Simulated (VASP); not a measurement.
# Si15SnC15 (a cell with a defect) in VASP: notebook

Si15SnC15 (a cell with a defect) is run at these levels: LDA, PBE; tasks: single point.

All numbers are computed with VASP 6.6.1; they aren't measurements. Logs are shortened: lines on timing, memory, paths and dates and some standing lists are left out, and cuts for length are marked.

## 1. The cell of the first run

The cell holds a defect, 31 atoms: a = 6.188 Å, b = 6.188 Å, c = 10.129 Å, α = 90.00°, β = 90.00°, γ = 120.00°.

## 2. Single point, LDA

Input file INCAR:

```
PREC = Accurate
ENCUT = 520
EDIFF = 1E-6
ISMEAR = -1
SIGMA = 0.01
LREAL = Auto
LASPH = True
NELM = 120
ALGO = Normal
ISIF = 2
LWAVE = False
LCHARG = False
GGA = CA
NBANDS = 88
NELECT = 132.0
GGA_COMPAT = False
```

Input file KPOINTS:

```
Automatic mesh
0
Gamma
  1 1 1
  0.25 0.25 0.25
```

Input file POSCAR:

```
Si15SnC15
1.0
    6.1879230300      0.0000000600      0.0000000000
   -3.0939615600      5.3588985100      0.0000000000
    0.0000000000      0.0000000000     10.1287833600
Si Sn C
15 1 15
Direct
    0.3395829400      0.1705732100      0.9395895000
    0.0075407100      0.0073365600      0.7147173200
   -0.0015827100     -0.0026156700      0.1817477800
    0.3364224100      0.6680879100      0.9384460100
    0.1741669500      0.8267235400      0.4317870000
    0.0059874800      0.5077141200      0.6915508000
   -0.0032217900      0.4979558300      0.1859778300
    0.8354369900      0.1691631500      0.9403877100
    0.6687570500      0.3441333900      0.4360782300
    0.5022434300      0.0002409500      0.6903400600
    0.5014529500      0.0061601400      0.1860196700
    0.8363157200      0.6666387700      0.9397493500
    0.6030593400      0.7996958500      0.4258698700
    0.5082165100      0.5100521900      0.6898996000
    0.4979686600      0.4955928500      0.1846831800
    0.1337359200      0.2684858500      0.4486184700
    0.3460210100      0.1755250100      0.7499963400
    0.1605821800      0.3273337200      0.2392584200
    0.0012221600      0.0000610800     -0.0026356200
    0.3383069900      0.6695223600      0.7511080700
    0.1659258700      0.8347817400      0.2486135300
   -0.0115061300      0.5116004300      0.5072741400
    0.0025618200      0.5021684200      0.0000362200
    0.8353095400      0.1713418500      0.7498817900
    0.6660809200      0.3363387200      0.2508032500
    0.5065337800      0.0099470600      0.5030211000
    0.5017037700      0.0015637300      0.0004407600
    0.8394041800      0.6705053000      0.7507594000
    0.6637064200      0.8322806700      0.2488721500
    0.5154261200      0.5088722500      0.5062592100
    0.5039598500      0.5038279800     -0.0002849100
```

Potentials or basis: VASP PAW LDA potentials, release 64 (Si, Sn_d, C).

Command:

```sh
cat potpaw_LDA.64/Si/POTCAR potpaw_LDA.64/Sn_d/POTCAR potpaw_LDA.64/C/POTCAR > POTCAR
mpirun -np 1 vasp_std > vasp.out
```

OUTCAR:

```text
PREC = Accurate
   ENCUT = 520
   EDIFF = 1E-6
   ISMEAR = -1
   LREAL = Auto
   LASPH = True
   NELM = 120
   ISIF = 2
   GGA = CA
   NELECT = 132.0

 ion  position               nearest neighbor table
   1  0.340  0.171  0.940-  27 1.88  31 1.89  19 1.91  17 1.92   2 2.89  15 3.03  11 3.05   3 3.06
                            12 3.07   8 3.07   4 3.09  10 3.09   4 3.10   8 3.12  14 3.12  12 3.12
   2  0.008  0.007  0.715-  24 1.84  28 1.84  17 1.85   1 2.89   8 2.90  12 2.92  16 3.04  10 3.09
                            14 3.09   6 3.10   6 3.11  14 3.11  10 3.11
   3  0.998  0.997  0.182-  18 1.86  19 1.87  21 1.89  29 1.92  12 3.02   8 3.03   1 3.06  16 3.07
                             7 3.09  11 3.09  15 3.09  15 3.10   7 3.10  11 3.10   5 3.14
   4  0.336  0.668  0.938-  31 1.88  27 1.89  23 1.89  20 1.90   6 3.06  15 3.07  14 3.08  10 3.08
                             1 3.09  12 3.09  11 3.09   8 3.09   8 3.09  12 3.10   7 3.10   1 3.10
   5  0.174  0.827  0.432-  21 1.86  22 1.86  26 1.92  13 2.74  16 2.87  11 3.05   7 3.05   9 3.06
                             9 3.13   6 3.14   3 3.14  16 3.34
   6  0.006  0.508  0.692-  28 1.86  22 1.87  20 1.88  24 1.90  10 3.06   4 3.06  12 3.07  14 3.09
                             2 3.10  14 3.10   8 3.11   2 3.11  10 3.13   5 3.14  16 3.17
   7  0.997  0.498  0.186-  18 1.87  23 1.88  25 1.89  21 1.91   8 3.05   5 3.05  11 3.05  12 3.05
                            15 3.08   9 3.08   3 3.09   4 3.10   3 3.10  15 3.11  11 3.13  16 3.32
   8  0.835  0.169  0.940-  23 1.88  19 1.89  27 1.89  24 1.93   2 2.90   3 3.03   7 3.05  11 3.06
                             1 3.07  12 3.08   4 3.09   4 3.09  10 3.10   6 3.11  12 3.11   1 3.12
   9  0.669  0.344  0.436-  30 1.85  22 1.86  25 1.88  26 1.92  13 3.04   5 3.06  15 3.08   7 3.08
                            16 3.11  14 3.11  11 3.11   5 3.13  16 3.14
  10  0.502  0.000  0.690-  20 1.88  17 1.88  24 1.88  26 1.90  14 3.05   6 3.06   4 3.08   1 3.09
                             2 3.09   8 3.10   2 3.11   6 3.13  14 3.14  13 3.14
  11  0.501  0.006  0.186-  27 1.88  25 1.89  21 1.91  29 1.91  13 2.96  15 3.04   5 3.05   1 3.05
                             7 3.05   8 3.06   3 3.09   4 3.09   3 3.10   9 3.11   7 3.13  15 3.15
  12  0.836  0.667  0.940-  23 1.87  19 1.88  31 1.88  28 1.91   2 2.92   3 3.02   7 3.05   6 3.07
                             1 3.07  15 3.07   8 3.08  14 3.08   4 3.09   4 3.10   8 3.11   1 3.12
  13  0.603  0.800  0.426-  30 1.79  29 1.82  26 1.85   5 2.74  15 2.95  11 2.96   9 3.04  14 3.11
                            16 3.12  16 3.12  10 3.14
  14  0.508  0.510  0.690-  30 1.86  20 1.87  28 1.88  17 1.89  10 3.05   4 3.08  12 3.08   6 3.09
                             2 3.09   6 3.10  13 3.11   9 3.11   2 3.11   1 3.12  10 3.14  16 3.18
  15  0.498  0.496  0.185-  31 1.87  25 1.88  18 1.89  29 1.92  13 2.95   1 3.03  11 3.04   4 3.07
                            12 3.07   9 3.08   7 3.08   3 3.09   3 3.10   7 3.11  11 3.15  16 3.32
  16  0.134  0.268  0.449-  18 2.14  30 2.15  22 2.19   5 2.87   2 3.04   3 3.07   9 3.11  13 3.12
                            13 3.12   9 3.14   6 3.17  14 3.18   7 3.32  15 3.32   5 3.34
  17  0.346  0.176  0.750-   2 1.85  10 1.88  14 1.89   1 1.92
  18  0.161  0.327  0.239-   3 1.86   7 1.87  15 1.89  16 2.14
  19  0.001  0.000  0.997-   3 1.87  12 1.88   8 1.89   1 1.91
  20  0.338  0.670  0.751-  14 1.87  10 1.88   6 1.88   4 1.90
  21  0.166  0.835  0.249-   5 1.86   3 1.89  11 1.91   7 1.91
  22  0.988  0.512  0.507-   9 1.86   5 1.86   6 1.87  16 2.19
  23  0.003  0.502  0.000-  12 1.87   7 1.88   8 1.88   4 1.89
  24  0.835  0.171  0.750-   2 1.84  10 1.88   6 1.90   8 1.93
  25  0.666  0.336  0.251-   9 1.88  15 1.88  11 1.89   7 1.89
  26  0.507  0.010  0.503-  13 1.85  10 1.90   9 1.92   5 1.92
  27  0.502  0.002  0.000-   1 1.88  11 1.88   8 1.89   4 1.89
  28  0.839  0.671  0.751-   2 1.84   6 1.86  14 1.88  12 1.91
  29  0.664  0.832  0.249-  13 1.82  11 1.91  15 1.92   3 1.92
[... 48 lines left out ...]
   TEBEG  =    0.0;   TEEND  =   0.0 temperature during run
   PSTRESS=    0.0 pullay stress
   NELECT =     132.0000    total number of electrons
   NUPDOWN=      -1.0000    fix difference up-down
   EMIN   =  10.00;   EMAX   =-10.00  energy-range for DOS
   EFERMI =   0.00;   METHOD = LEGACY
   ISMEAR =    -1;   SIGMA  =   0.01  broadening in eV -4-tet -1-fermi 0-gaus
   EFERMI_NEDOS =   21; number of points for ismear=-14 and -15
   IALGO  =     38    algorithm
   IMIX   =      4    mixing-type and parameters
     AMIX     =   0.40;   BMIX     =  1.00
     AMIX_MAG =   1.60;   BMIX_MAG =  1.00
  volume/ion in A,a.u.               =      10.83        73.12
  Fermi-wavevector in a.u.,A,eV,Ry     =   1.199150  2.266065 19.564648  1.437961
  Thomas-Fermi vector in A             =   2.335020
   LORBIT       =      0    0 simple, 1 ext, 2 COOP (PROOUT), +10 PAW based schemes
   GGA     = CA    functional components
   LHFCALC =     F    Hartree Fock is set to
   AEXX    =    0.0000 exact exchange contribution
   IVDW    =     0    specifies the selected vdW correction
   LEPSILON=     F    determine dielectric tensor
   LRPA    =     F    only Hartree local field effects (RPA)
 non-spin polarized calculation
  energy-cutoff  :      520.00
  volume of cell :      335.88
 maximum number of plane-waves:      9024
 NGX is ok and might be reduce to    48
   NGX = 23   NGY = 23   NGZ = 37

 number of electron     132.0000002 magnetization

 Free energy of the ion-electron system (eV)
  ---------------------------------------------------
  ext. energy  EPLUGINS =         0.00000000
  ---------------------------------------------------
  free energy    TOTEN  =      -272.39355707 eV

  energy without entropy =     -272.39355707  energy(sigma->0) =     -272.39355707

 E-fermi :   7.6996     XC(G=0): -11.4458

 val. band max:        7.4415655910   @ k =   0.2500   0.5000   0.2500
 cond. band min:       8.9347950498   @ k =  -0.2500   0.5000   0.2500
 fundamental gap:      1.4932294588
 Fermi energy:         7.6996394098

 k-point     1 :       0.2500    0.2500    0.2500
  band No.  band energies     occupation
      1     -12.6338      2.00000
      2     -12.5951      2.00000
      3     -12.4952      2.00000
      4     -12.4853      2.00000
      5     -12.4544      2.00000
      6      -6.3211      2.00000
[... 475 lines left out ...]
     77      13.3400      0.00000
     78      13.3854      0.00000
 [bands above 78 left out]

------------------------ aborting loop because EDIFF is reached ----------------------------------------

  FORCE on cell =-STRESS in cart. coord.  units (eV):
  Direction    XX          YY          ZZ          XY          YZ          ZX
  --------------------------------------------------------------------------------------
  -------------------------------------------------------------------------------------
  Total      -30.3707930    -39.6151154    -23.5940065     -0.0960602      3.6083224      0.8085698
  in kB     -144.8735138   -188.9704023   -112.5471644     -0.4582227     17.2122717      3.8570066
  external PRESSURE =    -148.7970268 kB  Pullay stress =       0.0000000 kB

 VOLUME and BASIS-vectors are now :
 -----------------------------------------------------------------------------
  energy-cutoff  :      520.00
  volume of cell :      335.88
      direct lattice vectors                 reciprocal lattice vectors
     6.187923030  0.000000060  0.000000000     0.161605112  0.093302757  0.000000000
    -3.093961560  5.358898510  0.000000000    -0.000000002  0.186605511  0.000000000
     0.000000000  0.000000000 10.128783360     0.000000000  0.000000000  0.098728541

 POSITION                                       TOTAL-FORCE (eV/Angst)
 -----------------------------------------------------------------------------------
      1.57357      0.91408      9.51690        -0.116085      0.056328      0.132180
      0.02396      0.03932      7.23922         0.143707     -0.020795      0.068786
      3.09226      5.34488      1.84088        -0.132682      0.055087      0.004999
      0.01472      3.58022      9.50532        -0.085911      0.062594      0.010940
     -1.48012      4.43033      4.37348         0.381735     -0.173622      0.152613
     -1.53380      2.72079      7.00457         0.001787     -0.051836     -0.151825
[... 23 lines left out ...]
      1.61499      2.72699      5.12779         0.187032     -0.103470      0.162311
      1.55964      2.69996     10.12590         0.043291     -0.126933     -0.029770
 -----------------------------------------------------------------------------------
    total drift:                               -0.010564     -0.023516     -0.008601

  FREE ENERGIE OF THE ION-ELECTRON SYSTEM (eV)
  ---------------------------------------------------
  free  energy   TOTEN  =      -272.3935570717 eV

  energy  without entropy=     -272.3935570717  energy(sigma->0) =     -272.39355707
```

It took 4.7 min on 1 thread of Intel Xeon (Emerald Rapids), shared host; peak memory 0.4 GiB.

Results:

```
Free energy   : -272.3936 eV
Largest force : 0.588 eV/Å
```

Forces in eV/Å, atoms in the order of the input:
```
Si  -0.116  0.056  0.132
Si   0.144 -0.021  0.069
Si  -0.133  0.055  0.005
Si  -0.086  0.063  0.011
Si   0.382 -0.174  0.153
Si   0.002 -0.052 -0.152
Si  -0.046 -0.003 -0.011
Si  -0.115  0.044 -0.001
Si   0.427 -0.252  0.015
Si   0.118 -0.065 -0.131
Si  -0.007  0.062 -0.047
Si  -0.119  0.044 -0.082
Si   0.196  0.529 -0.043
Si   0.071 -0.022  0.241
Si  -0.136 -0.004 -0.016
Sn  -0.322  0.114 -0.186
C   -0.207 -0.029 -0.037
C    0.244 -0.053  0.166
C    0.128 -0.044  0.030
C   -0.144  0.086 -0.001
C   -0.024 -0.116  0.115
C    0.024  0.101 -0.130
C    0.041  0.021  0.001
C   -0.078  0.229 -0.013
C    0.080 -0.084 -0.017
C   -0.486 -0.235 -0.232
C    0.090 -0.041  0.051
C   -0.203  0.077  0.104
C    0.045 -0.057 -0.126
C    0.187 -0.103  0.162
C    0.043 -0.127 -0.030
```

Caveat: the k points lie up to 0.59 Å⁻¹ apart; the cell carries a net charge on a neutralising background, which shifts energy and pressure; the cell is charged against a uniform background, so pressure and absolute levels hang on convention; spin-orbit coupling is left out, which moves the levels of the heavy elements.

## 3. Single point, PBE

Input file INCAR:

```
SYSTEM = Si15SnC15
  PREC = Accurate
  ENCUT = 520
  EDIFF = 1E-6
  ISMEAR = -1
  SIGMA = 0.01
  LREAL = Auto
  LASPH = .True.
  NELM = 120
  ALGO = Normal
  ISIF = 2
  LWAVE = .False.
  LCHARG = .False.
  GGA = PE
  NBANDS = 88
  GGA_COMPAT = .False.
```

KPOINTS is that of step 2.

Input file POSCAR:

```
Si15SnC15
1.0
    6.1879230300      0.0000000600      0.0000000000
   -3.0939615600      5.3588985100      0.0000000000
    0.0000000000      0.0000000000     10.1287833600
Si Sn C
15 1 15
Direct
    0.3330719630      0.1708035669      0.9292879180
   -0.0076776555     -0.0203666853      0.6799791994
   -0.0109290605      0.0041357381      0.1841786850
    0.3380257044      0.6675810286      0.9344786697
    0.1273969528      0.8320176215      0.4446395821
    0.0128764471      0.4943989878      0.6895678140
   -0.0056402898      0.5032403572      0.1890996117
    0.8335246429      0.1644145618      0.9354768153
    0.6665805848      0.3502643233      0.4399989457
    0.5050864573      0.0005310736      0.6838417561
    0.4832431328      0.0085095791      0.1851397086
    0.8420655986      0.6656030046      0.9422554181
    0.5959392451      0.8154539512      0.4220781359
    0.5481914674      0.5289098052      0.6810739015
    0.4889092731      0.5009693626      0.1810488915
    0.2083950936      0.3102665565      0.4536431313
    0.3435329267      0.1738713614      0.7379488468
    0.1567095175      0.3352890500      0.2397340247
    0.0001329744      0.0010031912     -0.0014623671
    0.3512241079      0.6662932639      0.7452062831
    0.1486406791      0.8375808914      0.2531101623
   -0.0030422252      0.4992624875      0.5054845995
    0.0038152724      0.4982436213      0.0019321175
    0.8382121126      0.1565226414      0.7466857303
    0.6594782018      0.3445021317      0.2506225980
    0.4818587750      0.0070010602      0.4993516813
    0.4956259572      0.0036555964     -0.0033011862
    0.8608240256      0.6636083780      0.7632296718
    0.6464877896      0.8379514844      0.2419083233
    0.7802950871      0.7415822385      0.5268899344
    0.5033259897      0.5014543501     -0.0036049739
```

Potentials or basis: VASP PAW PBE potentials, release 64 (Si, Sn_d, C).

Command:

```sh
cat potpaw_PBE.64/Si/POTCAR potpaw_PBE.64/Sn_d/POTCAR potpaw_PBE.64/C/POTCAR > POTCAR
mpirun -np 1 vasp_std > vasp.out
```

Run time: 6.5 min. Hardware: 1 thread of Intel Xeon (Emerald Rapids), shared host; peak memory 0.48 GiB.

It converged, with:

```yaml
Free_energy: -226.2388 eV
Pressure: 1.3 GPa
Largest_force: 2.052 eV/Å
Band_gap_on_the_k_mesh: 0.52 eV
```

Forces on the atoms (eV/Å):
```
Si  -0.091  0.001  0.115
Si   0.174 -0.306  0.425
Si  -0.252  0.038  0.029
Si  -0.005  0.029  0.044
Si   0.706 -0.911  0.139
Si  -0.052 -0.024 -0.236
Si  -0.055  0.056  0.024
Si  -0.048 -0.005  0.058
Si   0.750 -0.227  0.291
Si  -0.034 -0.065 -0.203
Si   0.103  0.034  0.058
Si  -0.147  0.075 -0.032
Si  -0.745 -0.459 -0.485
Si   0.190 -0.109  0.310
Si  -0.185  0.131  0.117
Sn  -1.204  1.525 -0.659
C   -0.193  0.061 -0.041
C    0.390 -0.144  0.114
C    0.126 -0.064 -0.068
C   -0.096  0.121 -0.053
C    0.000 -0.012  0.026
C    0.244 -0.434 -0.166
C    0.087 -0.027 -0.007
C   -0.094  0.261 -0.062
C   -0.070 -0.160  0.015
C   -0.488  0.330  0.092
C    0.039 -0.009 -0.035
C   -0.184  0.071  0.216
C    0.355  0.186 -0.157
C    0.727  0.086  0.180
C    0.051 -0.047 -0.046
```

Stress tensor (GPa, compression positive):
```
 2.26 -5.74  5.49
-5.74 -3.67 -1.23
 5.49 -1.23  5.32
```

Levels at points of the mesh, in eV from the valence-band top:
| k point | band 63 | band 64 | band 65 | band 66 | band 67 | band 68 | band 69 | band 70 | band 71 | band 72 |
| --- | --- | --- | --- | --- | --- | --- | --- | --- | --- | --- |
| (0.25, 0.25, 0.25) | -1.78 | -1.33 | -1.18 | -0.87 | -0.40 | 1.19 | 1.60 | 2.71 | 3.14 | 3.26 |

Caveat: the k points lie up to 0.59 Å⁻¹ apart; spin-orbit coupling is left out, which moves the levels of the heavy elements.

## 4. Single point, PBE

INCAR is that of step 3.

KPOINTS is that of step 3.

Input file POSCAR:

```
Si15SnC15
1.0
    6.1879230300      0.0000000600      0.0000000000
   -3.0939615600      5.3588985100      0.0000000000
    0.0000000000      0.0000000000     10.1287833600
Si Sn C
15 1 15
Direct
    0.3361841224      0.1742456921      0.9334874352
    0.0040394137      0.0068564463      0.6880128395
   -0.0081702235     -0.0069146672      0.1858458151
    0.3326572333      0.6684237392      0.9346059308
    0.1525842649      0.8252787364      0.4377921654
   -0.0046267243      0.5044921070      0.6881868979
   -0.0023747470      0.4974128536      0.1831929793
    0.8326833849      0.1675456156      0.9361225986
    0.6557182486      0.3053771139      0.4276080202
    0.4989706947      0.0118615738      0.6867290723
    0.4931809339     -0.0103056681      0.1869531545
    0.8351843051      0.6697562835      0.9354782962
    0.6650450886      0.8293935688      0.4567081589
    0.5216002656      0.5450702161      0.6773835273
    0.4972574900      0.4958322993      0.1816124341
    0.2188992328      0.3441179159      0.4418193026
    0.3452566680      0.1922818612      0.7419665060
    0.1613123223      0.3293225253      0.2338213698
   -0.0007007613      0.0011308294     -0.0019840488
    0.3310925680      0.6772147249      0.7479754212
    0.1594713669      0.8292987789      0.2500129492
   -0.0238024270      0.5021718542      0.5040721890
   -0.0014179542      0.5026975217     -0.0026771231
    0.8334257156      0.1702439313      0.7488368277
    0.6630960549      0.3264905945      0.2440346399
    0.4876633421     -0.0100582292      0.5016702223
    0.4974631473      0.0002646010     -0.0014074741
    0.8418673355      0.6781904794      0.7522011015
    0.6562510537      0.8201349498      0.2561638360
    0.9866846775      0.9783747408      0.5065648872
    0.5027842937      0.5055652696     -0.0033323844
```

Command:

```sh
cat potpaw_PBE.64/Si/POTCAR potpaw_PBE.64/Sn_d/POTCAR potpaw_PBE.64/C/POTCAR > POTCAR
mpirun -np 1 vasp_std > vasp.out
```

Run time: 5.6 min. Hardware: 1 thread of Intel Xeon (Emerald Rapids), shared host; peak memory 0.48 GiB.

Results (log left out):

```
Free energy            : -229.2498 eV
Pressure               : 2.9 GPa
Largest force          : 1.169 eV/Å
Band gap on the k mesh : 0.19 eV
```

Forces on the atoms (eV/Å):
```
Si  -0.031  0.053 -0.060
Si   0.213  0.248  0.261
Si  -0.030 -0.121  0.052
Si  -0.091  0.079 -0.036
Si   0.418 -0.410  0.052
Si   0.161 -0.120 -0.333
Si  -0.363  0.093  0.018
Si  -0.163  0.040 -0.032
Si  -0.303  0.344  0.332
Si   0.083 -0.072 -0.177
Si  -0.059  0.229  0.035
Si  -0.258 -0.003  0.179
Si  -0.948 -0.072 -0.680
Si  -0.458 -0.550  0.263
Si   0.087 -0.016  0.082
Sn   0.278  0.598  0.188
C   -0.277  0.015  0.115
C    0.395  0.050  0.038
C    0.081 -0.027 -0.022
C   -0.084  0.149  0.126
C    0.109 -0.045 -0.031
C    0.161 -0.083 -0.154
C    0.183 -0.078 -0.037
C   -0.115  0.084  0.057
C    0.303 -0.203 -0.358
C    0.097 -0.077 -0.022
C    0.066 -0.025 -0.017
C   -0.172  0.068 -0.284
C    0.226  0.052  0.115
C    0.436 -0.165  0.342
C    0.056 -0.035 -0.012
```

Stress tensor (GPa, compression positive):
```
-0.63 -2.22 -1.72
-2.22  4.56  2.65
-1.72  2.65  4.70
```

Levels at points of the mesh, in eV from the valence-band top:
```
           k point  band 65  band 66  band 67  band 68  band 69  band 70
(0.25, 0.25, 0.25)    -2.26    -1.92    -0.61     0.83     1.13     2.34
```

Caveat: the k points lie up to 0.59 Å⁻¹ apart; spin-orbit coupling is left out, which moves the levels of the heavy elements.
